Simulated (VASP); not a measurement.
# GaN (F-43m) in VASP: vibrations by perturbation theory with PBE

Aim: the vibrations by perturbation theory of GaN with PBE.

Program: VASP 6.6.1. These are calculated values, not measurements. Logs are shortened: lines on timing, memory, paths and dates and some standing lists are left out, and cuts for length are marked.

## 1. The cell of the first run

Symmetry: F-43m, No. 216, cubic system. Conventional cell: a = 4.548 Å, b = 4.548 Å, c = 4.548 Å, α = 90.00°, β = 90.00°, γ = 90.00°. Ga (site symmetry -43m) has 4 N at 1.97 Å within 2.6 Å. Within 2.6 Å of N (site symmetry -43m) lie 4 Ga at 1.97 Å.

## 2. Vibrations by perturbation theory, PBE

The input, INCAR:

```
PREC = Accurate
ENCUT = 600
EDIFF = 1E-8
ISMEAR = 0
SIGMA = 0.01
LREAL = False
LASPH = True
NELM = 120
ALGO = Normal
ISIF = 2
LWAVE = False
LCHARG = False
GGA = PE
NBANDS = 16
IBRION = 8
NSW = 1
LEPSILON = True
GGA_COMPAT = False
```

The input, KPOINTS:

```
Automatic mesh
0
Gamma
  8 8 8
```

The input, POSCAR:

```
GaN
1.0
    0.0000000000      2.2742385013      2.2742385013
    2.2742385013      0.0000000000      2.2742385013
    2.2742385013      2.2742385013      0.0000000000
Ga N
1 1
Direct
    0.0000000000      0.0000000000      0.0000000000
    0.2500000000      0.2500000000      0.2500000000
```

Potentials or basis: VASP PAW PBE potentials, release 64 (Ga_d, N).

Run with:

```bash
$ cat potpaw_PBE.64/Ga_d/POTCAR potpaw_PBE.64/N/POTCAR > POTCAR
$ mpirun -np 1 vasp_std > vasp.out
```

OUTCAR:

```text
PREC = Accurate
   ENCUT = 600
   EDIFF = 1E-8
   ISMEAR = 0
   LREAL = False
   LASPH = True
   NELM = 120
   ISIF = 2
   GGA = PE
   IBRION = 8
   NSW = 1
   LEPSILON = True

 ion  position               nearest neighbor table
   1  0.000  0.000  0.000-   2 1.97   2 1.97   2 1.97   2 1.97
   2  0.250  0.250  0.250-   1 1.97   1 1.97   1 1.97   1 1.97

  LATTYP: Found a face centered cubic cell.
 ALAT       =     4.5484770026

  Lattice vectors:

 A1 = (   0.0000000000,   2.2742385013,   2.2742385013)
 A2 = (   2.2742385013,   0.0000000000,   2.2742385013)
 A3 = (   2.2742385013,   2.2742385013,   0.0000000000)

Analysis of symmetry for initial positions (statically):
=====================================================================
 Subroutine PRICEL returns:
 Original cell was already a primitive cell.

 Routine SETGRP: Setting up the symmetry group for a
 face centered cubic supercell.

 Subroutine GETGRP returns: Found 24 space group operations
 (whereof 24 operations were pure point group operations)
 out of a pool of 48 trial point group operations.

The static configuration has the point symmetry T_d .

Analysis of symmetry for dynamics (positions and initial velocities):
=====================================================================
 Subroutine PRICEL returns:
 Original cell was already a primitive cell.

 Routine SETGRP: Setting up the symmetry group for a
 face centered cubic supercell.

 Subroutine GETGRP returns: Found 24 space group operations
 (whereof 24 operations were pure point group operations)
 out of a pool of 48 trial point group operations.

The dynamic configuration has the point symmetry T_d .

 Subroutine INISYM returns: Found 24 space group operations
 (whereof 24 operations are pure point group operations),
 and found     1 'primitive' translations

----------------------------------------------------------------------------------------

                                     Primitive cell

  volume of cell :      23.5255

  direct lattice vectors                    reciprocal lattice vectors
     0.000000000  2.274238501  2.274238501    -0.219853810  0.219853810  0.219853810
     2.274238501  0.000000000  2.274238501     0.219853810 -0.219853810  0.219853810
     2.274238501  2.274238501  0.000000000     0.219853810  0.219853810 -0.219853810

  length of vectors
     3.216258933  3.216258933  3.216258933     0.380797970  0.380797970  0.380797970

  position of ions in fractional coordinates (direct lattice)
     0.000000000  0.000000000  0.000000000
     0.250000000  0.250000000  0.250000000

  ion indices of the primitive-cell ions
   primitive index   ion index
                 1           1
                 2           2

----------------------------------------------------------------------------------------

 KPOINTS: Automatic mesh

Automatic generation of k-mesh.
 Grid dimensions read from file:
 generate k-points for:    8    8    8

 Generating k-lattice:

  Cartesian coordinates                     Fractional coordinates (reciprocal lattice)
    -0.027481726  0.027481726  0.027481726     0.125000000  0.000000000  0.000000000
     0.027481726 -0.027481726  0.027481726     0.000000000  0.125000000  0.000000000
     0.027481726  0.027481726 -0.027481726     0.000000000  0.000000000  0.125000000

  Length of vectors
     0.047599746  0.047599746  0.047599746

  Shift w.r.t. Gamma in fractional coordinates (k-lattice)
     0.000000000  0.000000000  0.000000000

 Subroutine IBZKPT returns following result:
 ===========================================

 Found     29 irreducible k-points:

 Following reciprocal coordinates:
            Coordinates               Weight
  0.000000  0.000000  0.000000      1.000000
  0.125000  0.000000  0.000000      8.000000
[... 561 lines left out ...]
      direct lattice vectors                 reciprocal lattice vectors
     0.000000000  2.274238501  2.274238501    -0.219853810  0.219853810  0.219853810
     2.274238501  0.000000000  2.274238501     0.219853810 -0.219853810  0.219853810
     2.274238501  2.274238501  0.000000000     0.219853810  0.219853810 -0.219853810

 POSITION                                       TOTAL-FORCE (eV/Angst)
 -----------------------------------------------------------------------------------
      0.00000      0.00000      0.00000        -0.000000     -0.000000     -0.000000
      1.13712      1.13712      1.13712         0.000000      0.000000      0.000000
 -----------------------------------------------------------------------------------
    total drift:                                0.000000      0.000000      0.000000

  FREE ENERGIE OF THE ION-ELECTRON SYSTEM (eV)
  ---------------------------------------------------
  free  energy   TOTEN  =       -12.1545142673 eV

  energy  without entropy=      -12.1545142673  energy(sigma->0) =      -12.15451427

 HEAD OF MICROSCOPIC STATIC DIELECTRIC TENSOR (INDEPENDENT PARTICLE, excluding Hartree and local field effects)
 ------------------------------------------------------
           6.633012     0.000000    -0.000000
          -0.000000     6.633012     0.000000
           0.000000     0.000000     6.633012
 ------------------------------------------------------

 Free energy of the ion-electron system (eV)
  ---------------------------------------------------
  ---------------------------------------------------
  free energy    TOTEN  =        -0.38594380 eV

  energy without entropy =       -0.38594380

------------------------ aborting loop because EDIFF is reached ----------------------------------------

--------------------------------------- Ionic step        2  -------------------------------------------

------------------------ aborting loop because EDIFF is reached ----------------------------------------

--------------------------------------- Ionic step        3  -------------------------------------------

------------------------ aborting loop because EDIFF is reached ----------------------------------------

 PIEZOELECTRIC TENSOR FIELD DIRECTION 3  (e Angst)
 -----------------------------------------------------------------------------
    -0.00089 -1.52260  0.00000           ( -0.00000 -0.10015  0.00000)
    -1.52260 -0.00089  0.00000           ( -0.10015 -0.00000  0.00000)
     0.00000  0.00000  0.00082           (  0.00000  0.00000 -0.00000)

 PIEZOELECTRIC TENSOR FIELD DIRECTION 3  (C/m^2)
 -----------------------------------------------------------------------------
    -0.00061 -1.03695  0.00000
    -1.03695 -0.00061  0.00000
     0.00000  0.00000  0.00056

--------------------------------------- Ionic step        4  -------------------------------------------

------------------------ aborting loop because EDIFF is reached ----------------------------------------

[... ionic steps 5 to 6 ...]

--------------------------------------- Ionic step        7  -------------------------------------------

 Free energy of the ion-electron system (eV)
  ---------------------------------------------------
  ---------------------------------------------------
  free energy    TOTEN  =        -0.23269753 eV

  energy without entropy =       -0.23269753

------------------------ aborting loop because EDIFF is reached ----------------------------------------

 INTERNAL STRAIN TENSOR  FOR ION    2  DIRECTION 1   (eV/Angst):
 -----------------------------------------------------------------------------
    -0.00207  0.00000  0.00000
     0.00000 -0.00383 -7.02586
     0.00000 -7.02586 -0.00383

 MACROSCOPIC STATIC DIELECTRIC TENSOR (including local field effects in DFT)
 ------------------------------------------------------
           6.499077     0.000000     0.000000
          -0.000000     6.499077     0.000000
           0.000000    -0.000000     6.499077
 ------------------------------------------------------

 PIEZOELECTRIC TENSOR (including local field effects)  for field in x, y, z        (e  Angst)
          XX          YY          ZZ          XY          YZ          ZX
  --------------------------------------------------------------------------------
  x    -0.00000     0.00000     0.00000     0.00000    -1.52374     0.00000
  y     0.00000     0.00000     0.00000     0.00000     0.00000    -1.52374
  z     0.00000     0.00000     0.00000    -1.52374     0.00000     0.00000

 PIEZOELECTRIC TENSOR (including local field effects)  for field in x, y, z        (C/m^2)
          XX          YY          ZZ          XY          YZ          ZX
  --------------------------------------------------------------------------------
  x    -0.00000     0.00000     0.00000     0.00000    -1.03773     0.00000
  y     0.00000     0.00000     0.00000     0.00000     0.00000    -1.03773
  z     0.00000     0.00000     0.00000    -1.03773     0.00000     0.00000

 BORN EFFECTIVE CHARGES (including local field effects) (in |e|, cummulative output)
 ---------------------------------------------------------------------------------
 ion    1
    1     2.69082    -0.00000    -0.00000
    2    -0.00000     2.69082    -0.00000
    3    -0.00000     0.00000     2.69082
 ion    2
    1    -2.69082     0.00000     0.00000
    2     0.00000    -2.69082     0.00000
    3     0.00000    -0.00000    -2.69082

 INTERNAL STRAIN TENSOR FOR ION    2 for displacements in x,y,z  (eV/Angst):
          X           Y           Z          XY          YZ          ZX
  --------------------------------------------------------------------------------
  x     0.00000     0.00000     0.00000     0.00000    -7.02586     0.00000
  y     0.00000     0.00000     0.00000     0.00000     0.00000    -7.02586
  z     0.00000     0.00000     0.00000    -7.02586     0.00000     0.00000

 SECOND DERIVATIVES (NOT SYMMETRIZED)
 ------------------------------------
               1X          1Y          1Z          2X          2Y          2Z
  1X   -11.285457    0.000000    0.000000   11.285457    0.000000    0.000000
  1Y     0.000000  -11.285457    0.000000    0.000000   11.285457    0.000000
  1Z     0.000000    0.000000  -11.285457    0.000000    0.000000   11.285457
  2X    11.293223    0.000000    0.000000  -11.293223    0.000000    0.000000
  2Y     0.000000   11.293223    0.000000    0.000000  -11.293223    0.000000
  2Z     0.000000    0.000000   11.293223    0.000000    0.000000  -11.293223

 Eigenvectors and eigenvalues of the dynamical matrix
 ----------------------------------------------------

   1 f  =   15.384810 THz    96.665612 2PiTHz  513.182024 cm-1    63.626433 meV
             X         Y         Z           dx          dy          dz
      0.000000  0.000000  0.000000    -0.408818   -0.000000    0.000000
      1.137119  1.137119  1.137119     0.912616    0.000000    0.000000
[... 21 lines left out ...]
   6 f/i=    0.001974 THz     0.012406 2PiTHz    0.065860 cm-1     0.008166 meV
             X         Y         Z           dx          dy          dz
      0.000000  0.000000  0.000000    -0.020524    0.664368   -0.625349
      1.137119  1.137119  1.137119    -0.009194    0.297612   -0.280133

--------------------------------------------------------------------------------------------------------

 MACROSCOPIC STATIC DIELECTRIC TENSOR IONIC CONTRIBUTION
 ------------------------------------------------------
           4.933189    -0.000000     0.000000
          -0.000000     4.933189    -0.000000
           0.000000    -0.000000     4.933189
 ------------------------------------------------------

 ELASTIC MODULI CONTR FROM IONIC RELAXATION (kBar)
 Direction    XX          YY          ZZ          XY          YZ          ZX
 --------------------------------------------------------------------------------
 XX          -0.0000     -0.0000     -0.0000     -0.0000     -0.0000      0.0000
 YY          -0.0000     -0.0000     -0.0000     -0.0000     -0.0000      0.0000
 ZZ          -0.0000     -0.0000     -0.0000     -0.0000     -0.0000      0.0000
 XY          -0.0000     -0.0000     -0.0000   -272.4183     -0.0000      0.0000
 YZ          -0.0000     -0.0000     -0.0000     -0.0000   -272.4183      0.0000
 ZX           0.0000      0.0000      0.0000      0.0000      0.0000   -272.4183
 --------------------------------------------------------------------------------

 PIEZOELECTRIC TENSOR IONIC CONTR  for field in x, y, z        (C/m^2)
          XX          YY          ZZ          XY          YZ          ZX
  --------------------------------------------------------------------------------
  x     0.00000     0.00000     0.00000     0.00000     1.09082    -0.00000
  y    -0.00000    -0.00000    -0.00000    -0.00000    -0.00000     1.09082
  z     0.00000     0.00000     0.00000     1.09082     0.00000    -0.00000
```

It took 13 min on 1 thread of Oxide Virtual Turin-like, shared host; peak memory 0.22 GiB.

Results:

- Electronic dielectric tensor (diagonal): 6.50
- Born charges (mean of the diagonal): Ga +2.69; N -2.69 e
- Highest phonon frequency at Γ, LO-TO splitting left out: 513 cm⁻¹

Phonon frequencies in cm⁻¹ (negative: imaginary):
```tsv
q point	frequencies
(0.000, 0.000, 0.000)	0 0 0 513 513 513
```

Electronic dielectric tensor:
```
6.50 0.00 0.00
0.00 6.50 0.00
0.00 0.00 6.50
```

Born effective charge tensors (e):
atom 1, Ga
```
2.69 0.00 0.00
0.00 2.69 0.00
0.00 0.00 2.69
```
atom 2, N
```
-2.69  0.00  0.00
 0.00 -2.69  0.00
 0.00  0.00 -2.69
```
